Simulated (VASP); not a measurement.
Hf3F: single point with LDA

System: Hf3F, a slab with vacuum.

```
CELL_PARAMETERS angstrom
3.08291 0.00000 0.00000
0.00000 3.08291 0.00000
0.00000 0.00000 21.09278
ATOMIC_POSITIONS crystal
Hf 0.50000 0.50000 0.18964
Hf 0.00000 0.00000 0.28673
Hf 0.50000 0.50000 0.38368
F 0.75000 0.75000 0.57663
```

```yaml
Program: VASP 6.6.1
Task: single point
Functional: LDA
Potentials_or_basis: VASP PAW LDA potentials, release 64 (Hf_pv, F)
Cutoff: 640 eV
k_mesh: 9 × 9 × 1
Occupations: gaussian, width 0.1 eV
Spin: no spin polarisation
```

```
Largest force          : 0.622 eV/Å
Band gap on the k mesh : zero (an odd number of electrons rules out a gap without spin polarisation)
```

Forces in eV/Å, atoms in the order of the input:
```
Hf   0.001  0.001  0.039
Hf  -0.003 -0.003 -0.045
Hf   0.012  0.012  0.622
F   -0.010 -0.010 -0.616
```

Levels at points of the mesh, in eV from the Fermi level:
```csv
k point,band 15,band 16,band 17,band 18,band 19,band 20,band 21,band 22,band 23,band 24
"(0.00, 0.00, 0.00)",-1.06,-0.49,0.02,0.03,0.03,0.91,0.99,1.71,1.71,3.01
```

It took 12 min on 4 MPI ranks on Intel(R) Xeon(R) Platinum 8375C CPU @ 2.90GHz (Ice Lake), on a shared host, peak memory 0.4 GiB a rank.

Caveat: spin-orbit coupling is left out, which moves the levels of the heavy elements.
